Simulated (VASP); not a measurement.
Set up this calculation in VASP 6.6.1, as the native input.

| Property | Result |
| --- | --- |
| Task | single point |
| Functional | PBE |
| Potentials or basis | VASP PAW PBE potentials, release 64 (B, C) |
| Cutoff | 600 eV |
| k mesh | 4 × 4 × 4 |
| Occupations | gaussian, width 0.2 eV |
| Spin | no spin polarisation |
| Dipole correction | no |
| Further INCAR settings | ALGO = Normal; EDIFF = 1e-06; NBANDS = 20 |

The structure of B6C lies in POSCAR:

```
B6C
1.0
    4.1247347637      0.0000000000      0.0000000000
    0.0000000000      4.1247347637      0.0000000000
    0.0000000000      0.0000000000      4.1247347637
B C
6 1
Direct
    0.6964849625      0.0000000000      0.0000000000
    0.3035150375      0.0000000000      0.0000000000
    0.0000000000      0.0000000000      0.6964849625
    0.0000000000      0.0000000000      0.3035150375
    0.0000000000      0.3035150375      0.0000000000
    0.0000000000      0.6964849625      0.0000000000
    0.5000000000      0.5000000000      0.5000000000
```

The cell was built from a structure type or drawn by symmetry, and may not be a known phase.

The input as run:

INCAR

```
SYSTEM = B6C
PREC = Accurate
ENCUT = 600
EDIFF = 1E-6
ISMEAR = 0
SIGMA = 0.2
LREAL = .False.
LASPH = .True.
NELM = 120
ALGO = Normal
ISIF = 2
LWAVE = .False.
LCHARG = .False.
GGA = PE
NBANDS = 20
GGA_COMPAT = .False.
```

KPOINTS

```
regular mesh
0
Gamma
  4 4 4
  0 0 0
```

Potentials or basis: VASP PAW PBE potentials, release 64 (B, C).

Command:

```console
$ cat potpaw_PBE.64/B/POTCAR potpaw_PBE.64/C/POTCAR > POTCAR
$ mpirun -np 1 vasp_std > vasp.out
```

Results of the run:

- Pressure: 0.1 GPa
- Largest force: 0.009 eV/Å
- Band gap on the k mesh: zero (bands 11 and 12 overlap by 0.77 eV)

Caveat: the k points lie up to 0.38 Å⁻¹ apart, too coarse for converged energies and pressures of a metal.

It took 55 s on 1 thread of AMD EPYC 7R13, with other jobs on the host, peak memory 0.17 GiB.
